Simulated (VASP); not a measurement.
# W in VASP: further runs

W is run at these levels: PBEsol; tasks: single point.

Everything below comes from runs of VASP 6.6.1. Logs are shortened: lines on timing, memory, paths and dates and some standing lists are left out, and cuts for length are marked.

**1. The cell of the first run**

The structure is cubic, space group Fm-3m (No. 225). The conventional cell has a = 4.182 Å, b = 4.182 Å, c = 4.182 Å, α = 90.00°, β = 90.00°, γ = 90.00°. W (site symmetry m-3m) has 12 W at 2.96 Å within 3.9 Å.

This isn't the form of W at room conditions, which is bcc.

**2. Single point, PBEsol (strain +0.030 along x and y, +0.030 along z)**

Input file INCAR:

```
ALGO = Fast
EDIFF = 1E-7
ENCUT = 520
GGA = PS
ISIF = 2
ISMEAR = 0
LASPH = True
LCHARG = False
LREAL = False
LWAVE = False
NBANDS = 13
NELM = 60
PREC = Accurate
SIGMA = 0.15
```

Input file KPOINTS:

```
k-points
0
Gamma
  20 20 20
```

Input file POSCAR:

```
W
1.0
    0.0000000000      2.0909000000      2.0909000000
    2.0909000000      0.0000000000      2.0909000000
    2.0909000000      2.0909000000      0.0000000000
W
1
Direct
    0.0000000000      0.0000000000      0.0000000000
```

Potentials or basis: VASP PAW PBE potentials, release 64 (W_sv).

Run with:

```bash
$ cat potpaw_PBE.64/W_sv/POTCAR > POTCAR
$ mpirun -np 1 vasp_std > vasp.out
```

OUTCAR:

```text
EDIFF = 1E-7
   ENCUT = 520
   GGA = PS
   ISIF = 2
   ISMEAR = 0
   LASPH = True
   LREAL = False
   NELM = 60
   PREC = Accurate

 ion  position               nearest neighbor table
   1  0.000  0.000  0.000-

  LATTYP: Found a face centered cubic cell.
 ALAT       =     4.1818000000

  Lattice vectors:

 A1 = (   0.0000000000,   2.0909000000,   2.0909000000)
 A2 = (   2.0909000000,   0.0000000000,   2.0909000000)
 A3 = (   2.0909000000,   2.0909000000,   0.0000000000)

Analysis of symmetry for initial positions (statically):
=====================================================================
 Subroutine PRICEL returns:
 Original cell was already a primitive cell.

 Routine SETGRP: Setting up the symmetry group for a
 face centered cubic supercell.

 Subroutine GETGRP returns: Found 48 space group operations
 (whereof 48 operations were pure point group operations)
 out of a pool of 48 trial point group operations.

The static configuration has the point symmetry O_h .

Analysis of symmetry for dynamics (positions and initial velocities):
=====================================================================
 Subroutine PRICEL returns:
 Original cell was already a primitive cell.

 Routine SETGRP: Setting up the symmetry group for a
 face centered cubic supercell.

 Subroutine GETGRP returns: Found 48 space group operations
 (whereof 48 operations were pure point group operations)
 out of a pool of 48 trial point group operations.

The dynamic configuration has the point symmetry O_h .

 Subroutine INISYM returns: Found 48 space group operations
 (whereof 48 operations are pure point group operations),
 and found     1 'primitive' translations

----------------------------------------------------------------------------------------

                                     Primitive cell

  volume of cell :      18.2823

  direct lattice vectors                    reciprocal lattice vectors
     0.000000000  2.090900000  2.090900000    -0.239131474  0.239131474  0.239131474
     2.090900000  0.000000000  2.090900000     0.239131474 -0.239131474  0.239131474
     2.090900000  2.090900000  0.000000000     0.239131474  0.239131474 -0.239131474

  length of vectors
     2.956979138  2.956979138  2.956979138     0.414187863  0.414187863  0.414187863

  position of ions in fractional coordinates (direct lattice)
     0.000000000  0.000000000  0.000000000

  ion indices of the primitive-cell ions
   primitive index   ion index
                 1           1

----------------------------------------------------------------------------------------

 KPOINTS: k-points

Automatic generation of k-mesh.
 Grid dimensions read from file:
 generate k-points for:   20   20   20

 Generating k-lattice:

  Cartesian coordinates                     Fractional coordinates (reciprocal lattice)
    -0.011956574  0.011956574  0.011956574     0.050000000  0.000000000  0.000000000
     0.011956574 -0.011956574  0.011956574     0.000000000  0.050000000  0.000000000
     0.011956574  0.011956574 -0.011956574     0.000000000  0.000000000  0.050000000

  Length of vectors
     0.020709393  0.020709393  0.020709393

  Shift w.r.t. Gamma in fractional coordinates (k-lattice)
     0.000000000  0.000000000  0.000000000

 Subroutine IBZKPT returns following result:
 ===========================================

 Found    256 irreducible k-points:

 Following reciprocal coordinates:
            Coordinates               Weight
  0.000000  0.000000  0.000000      1.000000
  0.050000  0.000000  0.000000      8.000000
  0.100000  0.000000  0.000000      8.000000
  0.150000  0.000000  0.000000      8.000000
  0.200000  0.000000  0.000000      8.000000
  0.250000  0.000000  0.000000      8.000000
[... 16 lines left out ...]
 -0.400000  0.050000  0.000000     24.000000
 -0.350000  0.050000  0.000000     24.000000
 [... further k-points ...]
   k-points           NKPTS =    256   k-points in BZ     NKDIM =    256   number of bands    NBANDS=     13
   number of dos      NEDOS =    301   number of ions     NIONS =      1
   total plane-waves  NPLWV =  13824
   dimension x,y,z NGX =    24 NGY =   24 NGZ =   24
   dimension x,y,z NGXF=    48 NGYF=   48 NGZF=   48
   ions per type =               1
   NGX,Y,Z   is equivalent  to a cutoff of  13.49, 13.49, 13.49 a.u.
   NGXF,Y,Z  is equivalent  to a cutoff of  26.99, 26.99, 26.99 a.u.
 SYSTEM =  unknown system
   PREC   = accura    normal or accurate (medium, high low for compatibility)
   ISTART =      0    job   : 0-new  1-cont  2-samecut
   ICHARG =      2    charge: 1-file 2-atom 10-const
   ISPIN  =      1    spin polarized calculation?
   LNONCOLLINEAR =      F non collinear calculations
   LSORBIT =      F    spin-orbit coupling
   LASPH  =      T    aspherical Exc in radial PAW
   ENCUT  =  520.0 eV  38.22 Ry    6.18 a.u.   5.50  5.50  5.50*2*pi/ulx,y,z
   NELM   =     60;   NELMIN=  2; NELMDL= -5     # of ELM steps
   EDIFF  = 0.1E-06   stopping-criterion for ELM
   LREAL  =      F    real-space projection
   EDIFFG = 0.1E-05   stopping-criterion for IOM
   NSW    =      0    number of steps for IOM
   IBRION =     -1    ionic relax: 0-MD 1-quasi-New 2-CG
   NFREE  =      0    steps in history (QN), initial steepest desc. (CG)
   ISIF   =      2    stress and relaxation
   ISYM   =      2    0-nonsym 1-usesym 2-fastsym
   POTIM  = 0.5000    time-step for ionic-motion
   TEBEG  =    0.0;   TEEND  =   0.0 temperature during run
   PSTRESS=    0.0 pullay stress
   NELECT =      14.0000    total number of electrons
   NUPDOWN=      -1.0000    fix difference up-down
   EMIN   =  10.00;   EMAX   =-10.00  energy-range for DOS
   EFERMI =   0.00;   METHOD = LEGACY
   ISMEAR =     0;   SIGMA  =   0.15  broadening in eV -4-tet -1-fermi 0-gaus
   EFERMI_NEDOS =   21; number of points for ismear=-14 and -15
   IALGO  =     68    algorithm
   IMIX   =      4    mixing-type and parameters
     AMIX     =   0.40;   BMIX     =  1.00
     AMIX_MAG =   1.60;   BMIX_MAG =  1.00
  volume/ion in A,a.u.               =      18.28       123.37
  Fermi-wavevector in a.u.,A,eV,Ry     =   1.497755  2.830347 30.521561  2.243271
  Thomas-Fermi vector in A             =   2.609602
   LORBIT       =      0    0 simple, 1 ext, 2 COOP (PROOUT), +10 PAW based schemes
   GGA     = PS    functional components
   LHFCALC =     F    Hartree Fock is set to
   AEXX    =    0.0000 exact exchange contribution
   IVDW    =     0    specifies the selected vdW correction
   LEPSILON=     F    determine dielectric tensor
   LRPA    =     F    only Hartree local field effects (RPA)
 non-spin polarized calculation
 RMM-DIIS sequential band-by-band and
 Gauss-broadening in eV      SIGMA  =   0.15
  energy-cutoff  :      520.00
  volume of cell :       18.28
 maximum number of plane-waves:       531
 NGX is ok and might be reduce to    24

 number of electron      14.0000001 magnetization

 Free energy of the ion-electron system (eV)
  ---------------------------------------------------
  ext. energy  EPLUGINS =         0.00000000
  ---------------------------------------------------
  free energy    TOTEN  =       -13.07439252 eV

  energy without entropy =      -13.05710992  energy(sigma->0) =      -13.06575122

 E-fermi :   8.9047     XC(G=0): -12.9644

 val. band max:        8.9015258671   @ k =  -0.4500   0.1000   0.0000
 cond. band min:       8.9062334169   @ k =  -0.4500   0.1500   0.0000
 fundamental gap:      0.0047075498
 Fermi energy:         8.9046564070

 k-point     1 :       0.0000    0.0000    0.0000
  band No.  band energies     occupation
      1     -64.9587      2.00000
      2     -28.6951      2.00000
      3     -28.6951      2.00000
      4     -28.6951      2.00000
      5       0.4709      2.00000
      6       8.4519      1.99998
      7       8.4519      1.99998
      8       8.4519      1.99998
      9      11.1110      0.00000
     10      11.1110      0.00000
     11      21.5774      0.00000
     12      26.2348      0.00000
     13      26.2348      0.00000

 k-point     2 :       0.0500    0.0000    0.0000
  band No.  band energies     occupation
      1     -64.9571      2.00000
      2     -28.7155      2.00000
      3     -28.6978      2.00000
      4     -28.6978      2.00000
      5       0.5682      2.00000
      6       8.3787      2.00000
      7       8.4974      1.99988
      8       8.4974      1.99988
      9      11.0723      0.00000
     10      11.0723      0.00000
     11      21.7704      0.00000
     12      25.7507      0.00000
     13      26.4136      0.00000

 k-point     3 :       0.1000    0.0000    0.0000
  band No.  band energies     occupation
      1     -64.9525      2.00000
      2     -28.7744      2.00000
      3     -28.7056      2.00000
      4     -28.7056      2.00000
      5       0.8533      2.00000
      6       8.1820      2.00000
      7       8.6197      1.99278
      8       8.6197      1.99278
      9      10.9796      0.00000
     10      10.9796      0.00000
     11      22.3060      0.00000
     12      24.7629      0.00000
     13      26.9359      0.00000

 k-point     4 :       0.1500    0.0000    0.0000
  band No.  band energies     occupation
      1     -64.9454      2.00000
      2     -28.8652      2.00000
      3     -28.7177      2.00000
      4     -28.7177      2.00000
      5       1.3035      2.00000
      6       7.9215      2.00000
      7       8.7708      1.79308
      8       8.7708      1.79308
      9      10.9042      0.00000
     10      10.9042      0.00000
     11      22.9326      0.00000
     12      23.8608      0.00000
     13      27.7634      0.00000

 k-point     5 :       0.2000    0.0000    0.0000
  band No.  band energies     occupation
      1     -64.9364      2.00000
      2     -28.9781      2.00000
      3     -28.7330      2.00000
      4     -28.7330      2.00000
      5       1.8766      2.00000
      6       7.6767      2.00000
      7       8.8653      1.28944
      8       8.8653      1.28944
      9      10.9564      0.00000
     10      10.9564      0.00000
     11      22.4195      0.00000
     12      24.1977      0.00000
     13      28.8391      0.00000

 k-point     6 :       0.2500    0.0000    0.0000
  band No.  band energies     occupation
      1     -64.9265      2.00000
      2     -29.1013      2.00000
      3     -28.7499      2.00000
      4     -28.7499      2.00000
      5       2.5021      2.00000
      6       7.5393      2.00000
      7       8.8355      1.48572
      8       8.8355      1.48572
      9      11.2193      0.00000
     10      11.2193      0.00000
     11      21.4964      0.00000
     12      24.5753      0.00000
     13      30.0628      0.00000

 k-point     7 :       0.3000    0.0000    0.0000
  band No.  band energies     occupation
      1     -64.9165      2.00000
      2     -29.2225      2.00000
      3     -28.7667      2.00000
      4     -28.7667      2.00000
      5       3.0767      2.00000
      6       7.6085      2.00000
      7       8.7048      1.94045
      8       8.7048      1.94045
      9      11.6663      0.00000
     10      11.6663      0.00000
     11      20.5960      0.00000
     12      23.9895      0.00000
     13      30.1574      0.00000
[... 193 lines left out ...]
 k-point    20 :       0.4500    0.0500    0.0000
  band No.  band energies     occupation
      1     -64.8962      2.00000
      2     -29.4488      2.00000
      3     -28.8083      2.00000
      4     -28.8076      2.00000
      5       3.8920      2.00000
      6       8.1741      2.00000
      7       8.4140      2.00000
      8       8.8067      1.64422
      9      12.9935      0.00000
     10      13.1422      0.00000
     11      18.1647      0.00000
     12      21.6651      0.00000
     13      26.5750      0.00000

 k-point    21 :       0.5000    0.0500    0.0000
  band No.  band energies     occupation
      1     -64.8936      2.00000
      2     -29.4787      2.00000
      3     -28.8163      2.00000
      4     -28.8085      2.00000
      5       3.9372      2.00000
      6       8.1339      2.00000
      7       8.3486      2.00000
      8       9.1653      0.01400
      9      13.2361      0.00000
     10      13.3640      0.00000
     11      17.6188      0.00000
     12      21.3915      0.00000
     13      26.3568      0.00000

 k-point    22 :      -0.4500    0.0500    0.0000
  band No.  band energies     occupation
      1     -64.8941      2.00000
      2     -29.4726      2.00000
      3     -28.8190      2.00000
      4     -28.8041      2.00000
      5       3.9298      2.00000
      6       8.1576      2.00000
      7       8.3485      2.00000
      8       9.0897      0.08099
      9      13.0505      0.00000
     10      13.4434      0.00000
     11      17.7406      0.00000
     12      21.4468      0.00000
     13      26.2758      0.00000

 k-point    23 :      -0.4000    0.0500    0.0000
  band No.  band energies     occupation
      1     -64.8977      2.00000
      2     -29.4310      2.00000
      3     -28.8161      2.00000
      4     -28.7947      2.00000
      5       3.8617      2.00000
      6       8.2374      2.00000
      7       8.4153      2.00000
      8       8.6352      1.98893
      9      12.6302      0.00000
     10      13.2267      0.00000
     11      18.4584      0.00000
     12      21.8396      0.00000
     13      26.6594      0.00000

 k-point    24 :      -0.3500    0.0500    0.0000
  band No.  band energies     occupation
      1     -64.9040      2.00000
      2     -29.3575      2.00000
      3     -28.8078      2.00000
      4     -28.7813      2.00000
      5       3.6809      2.00000
      6       8.0205      2.00000
      7       8.4236      1.99999
      8       8.5417      1.99938
      9      12.0731      0.00000
     10      12.8007      0.00000
     11      19.4346      0.00000
     12      22.6147      0.00000
     13      27.4707      0.00000

 [... further k-points ...]
[... 5 lines left out ...]
  --------------------------------------------------------------------------------------
  -------------------------------------------------------------------------------------
  Total       -3.4765751     -3.4765751     -3.4765751     -0.0000000      0.0000000     -0.0000000
  in kB     -304.6719135   -304.6719135   -304.6719135     -0.0000000      0.0000000     -0.0000000
  external PRESSURE =    -304.6719135 kB  Pullay stress =       0.0000000 kB

 VOLUME and BASIS-vectors are now :
 -----------------------------------------------------------------------------
  energy-cutoff  :      520.00
  volume of cell :       18.28
      direct lattice vectors                 reciprocal lattice vectors
     0.000000000  2.090900000  2.090900000    -0.239131474  0.239131474  0.239131474
     2.090900000  0.000000000  2.090900000     0.239131474 -0.239131474  0.239131474
     2.090900000  2.090900000  0.000000000     0.239131474  0.239131474 -0.239131474

 POSITION                                       TOTAL-FORCE (eV/Angst)
 -----------------------------------------------------------------------------------
      0.00000      0.00000      0.00000         0.000000      0.000000      0.000000
 -----------------------------------------------------------------------------------
    total drift:                               -0.000000      0.000000      0.000000

  FREE ENERGIE OF THE ION-ELECTRON SYSTEM (eV)
  ---------------------------------------------------
  free  energy   TOTEN  =       -13.0743925185 eV

  energy  without entropy=      -13.0571099177  energy(sigma->0) =      -13.06575122
```

Run time: 45 s. Hardware: 1 thread of Intel Xeon Platinum 8259CL at 2.50GHz (Skylake/Cascade Lake), shared host; peak memory 0.18 GiB.

What came out:

```yaml
Free_energy: -13.0744 eV
Pressure: -30.5 GPa
Band_gap_on_the_k_mesh: zero (bands 7 and 8 overlap by 3.00 eV)
```

Caveat: the cell differs from its parent crystal (strain +0.030 along x and y, +0.030 along z); the cell stands under tension; the PAW data sets were made with another functional, which shifts forces and pressure a little; spin-orbit coupling is left out, which moves the levels of the heavy elements.

**3. Single point, PBEsol (strain -0.015 along x and y, +0.030 along z)**

Input file INCAR:

```
SYSTEM = W
PREC = Accurate
ENCUT = 520
EDIFF = 1E-7
ISMEAR = 0
SIGMA = 0.15
LREAL = .FALSE.
LASPH = .TRUE.
NELM = 100
ALGO = Fast
ISIF = 2
LWAVE = .FALSE.
LCHARG = .FALSE.
GGA = PS
NBANDS = 13
```

Input file KPOINTS:

```
Automatic mesh
0
G
  20 20 20
  0 0 0
```

Input file POSCAR:

```
W
1.0
    0.0000000000      1.9995500000      2.0909000000
    1.9995500000      0.0000000000      2.0909000000
    1.9995500000      1.9995500000      0.0000000000
W
1
Direct
    0.0000000000      0.0000000000      0.0000000000
```

Potentials or basis: VASP PAW PBE potentials, release 64 (W_sv).

Run with:

```bash
$ cat potpaw_PBE.64/W_sv/POTCAR > POTCAR
$ mpirun -np 1 vasp_std > vasp.out
```

Run time: 1.9 min. Hardware: 1 thread of Intel Xeon Platinum 8259CL at 2.50GHz (Skylake/Cascade Lake), shared host; peak memory 0.25 GiB.

The run converged. Its results:

* Free energy: -13.3068 eV
* Pressure: -12.0 GPa
* Band gap on the k mesh: zero (bands 7 and 8 overlap by 3.70 eV)

Stress tensor (GPa, compression positive):
```
-15.38   0.00   0.00
  0.00 -15.38   0.00
  0.00   0.00  -5.34
```

Levels at points of the mesh, in eV from the Fermi level:
| k point | band 3 | band 4 | band 5 | band 6 | band 7 | band 8 | band 9 | band 10 | band 11 | band 12 |
| --- | --- | --- | --- | --- | --- | --- | --- | --- | --- | --- |
| (0.00, 0.00, 0.00) | -37.36 | -37.36 | -8.96 | -0.98 | -0.39 | -0.39 | 1.97 | 2.86 | 12.78 | 16.93 |
| (0.50, 0.00, 0.00) | -37.57 | -37.48 | -5.56 | -1.13 | -0.49 | 0.55 | 4.68 | 5.03 | 9.97 | 12.34 |
| (0.50, 0.50, 0.00) | -37.70 | -37.70 | -5.46 | -4.39 | 2.34 | 4.88 | 5.53 | 5.53 | 11.84 | 11.98 |
| (0.50, 0.00, 0.50) | -37.84 | -37.77 | -5.41 | -4.48 | 3.20 | 4.74 | 5.22 | 5.94 | 10.99 | 11.64 |

Caveat: the cell differs from its parent crystal (strain -0.015 along x and y, +0.030 along z); the stress differs along the axes, from -15 to -5 GPa; the PAW data sets were made with another functional, which shifts forces and pressure a little; spin-orbit coupling is left out, which moves the levels of the heavy elements.

**4. Single point, PBEsol (strain +0.000 along x and y, +0.015 along z)**

Input file INCAR:

```
SYSTEM = W
ALGO = Fast
EDIFF = 1E-6
ENCUT = 520
GGA = PS
ISIF = 2
ISMEAR = 0
LASPH = .True.
LCHARG = .True.
LELF = .True.
LREAL = .False.
LVHAR = .True.
LWAVE = .False.
NBANDS = 13
NELM = 80
PREC = Accurate
SIGMA = 0.15
```

Input file KPOINTS:

```
k-points
0
Gamma
  20 20 20
  0 0 0
```

Input file POSCAR:

```
W
1.0
    0.0000000000      2.0300000000      2.0604500000
    2.0300000000      0.0000000000      2.0604500000
    2.0300000000      2.0300000000      0.0000000000
W
1
Direct
    0.0000000000      0.0000000000      0.0000000000
```

Run with:

```bash
$ cat potpaw_PBE.64/W_sv/POTCAR > POTCAR
$ mpirun -np 1 vasp_std > vasp.out
```

Run time: 98 s. Hardware: 1 thread of Intel Xeon Platinum 8259CL at 2.50GHz (Skylake/Cascade Lake), shared host; peak memory 0.25 GiB.

Results (log left out):

```yaml
Free_energy: -13.2679 eV
Pressure: -15.8 GPa
Band_gap_on_the_k_mesh: zero (bands 7 and 8 overlap by 3.44 eV)
```

Stress tensor (GPa, compression positive):
```
-17.32   0.00   0.00
  0.00 -17.32   0.00
  0.00   0.00 -12.72
```

Levels at points of the mesh, in eV from the Fermi level:
```csv
k point,band 5,band 6,band 7,band 8,band 9,band 10
"(0.00, 0.00, 0.00)",-8.83,-0.65,-0.46,-0.46,2.30,2.58
"(0.50, 0.00, 0.00)",-5.43,-0.85,-0.63,0.55,4.74,4.87
"(0.50, 0.50, 0.00)",-5.28,-4.29,2.69,4.78,5.49,5.49
"(0.50, 0.00, 0.50)",-5.26,-4.32,2.98,4.75,5.40,5.62
```

Caveat: the cell differs from its parent crystal (strain +0.000 along x and y, +0.015 along z); the cell stands under tension; the PAW data sets were made with another functional, which shifts forces and pressure a little; spin-orbit coupling is left out, which moves the levels of the heavy elements.

(Part 1 of 2 ends here.)
